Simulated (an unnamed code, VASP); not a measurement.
## BAs in VASP and in the unnamed code

Contents of INCAR:

```
  PREC = Accurate
  ENCUT = 420
  EDIFF = 1E-6
  ISMEAR = 0
  SIGMA = 0.04
  LREAL = False
  LASPH = True
  NELM = 120
  ALGO = Normal
  ISIF = 2
  LWAVE = False
  LCHARG = False
  LDIPOL = True
  IDIPOL = 3
  DIPOL = 0.5 0.5 0.659
  GGA = PS
  IVDW = 12
  NBANDS = 11
  GGA_COMPAT = False
  NELMDL = -8
```

KPOINTS

```
Automatic mesh
0
Gamma
  12 12 1
```

The input POSCAR:

```
BAs
1.0
    3.4500128962      0.0000000000      0.0000000000
   -1.7250064481      2.9877988115      0.0000000000
    0.0000000000      0.0000000000     21.8400000000
B As
1 1
Direct
    0.3333333333      0.6666666667      0.6601496101
    0.0000000000      0.0000000000      0.6574007159
```

Input for the unnamed code:

```yaml
crystal:
  lattice:
    - [3.4500128962, 0.0, 0.0]
    - [-1.7250064481, 2.9877988115, 0.0]
    - [0.0, 0.0, 21.84]
  atoms:
    - { symbol: B, position: [0.3333333333, 0.6666666667, 0.6601496101] }
    - { symbol: As, position: [0.0, 0.0, 0.6574007159] }
basis:
  ecutwfc: 420
kpoints:
  mp_grid: { grid: [12, 12, 1] }
hamiltonian:
  xc: pbesol
  dispersion: d3bj
  pseudopotentials: { kind: paw, paw: { folder: soft_1 } }
scf:
  occupations: { method: gaussian, width: 0.04 }
  n_extra_bands: 6
  max_iter: 160
output:
  forces: true
  eigenvalues: true
  write_density: true
  write_potential: true
  elf: true
  volumetric_format: npy
efield:
  axis: 3
  dipole_correction: true
```

Alike in both runs: task single point; functional PBEsol; dispersion D3(BJ); k mesh 12 × 12 × 1; occupations gaussian, width 0.04 eV; no spin polarisation.

|  | VASP | unnamed code |
| --- | --- | --- |
| version | VASP 6.6.1 | unnamed code |
| potentials or method | VASP PAW PBE potentials, release 64 (B, As), cutoff 420 eV | scalar-relativistic, plane waves, PAW |
| valence electrons in the cell | 8 | 18 |

VASP gave:

| Quantity | Value |
| --- | --- |
| gap on the k mesh at the Fermi level (eV) | 0.79 |
| least direct gap on the mesh (eV) | 0.79 |
| rms of the force components (eV/Å) | 0.053 |

Which values does the unnamed code return?

gap on the k mesh at the Fermi level (eV): 0.80; least direct gap on the mesh (eV): 0.80; rms of the force components (eV/Å): 0.055.

VASP's potentials were made for PBE, not for PBEsol, and the unnamed code warns of the same on its side. Atom by atom the forces differ by 0.002 eV/Å (rms over components). VASP's potentials hold 8 valence electrons a cell and the unnamed code's 18, so a difference there can come from the potentials and not from the codes. The unnamed code's warnings: xc potential rough in thin density.

Time and hardware:

|  | VASP | unnamed code |
| --- | --- | --- |
| wall time | not given | 3.8 s |
| run on | 1 core | 2 threads |
| processor | AMD EPYC 7R43 (Zen 3) | Arm Neoverse V2 |
| launch command | `mpirun -np 1 vasp_std > vasp.out` | `dft run input.yaml --threads 2 --pin off --max-ram 5120MiB --backend cpu --events-out ev --progress --plain --runs-dir out` |

Each time is that of a single run on a host shared with other jobs, which can slow it. A run may also have computed things that aren't shown. The unnamed code was a development build. These times show the scale of the cost.
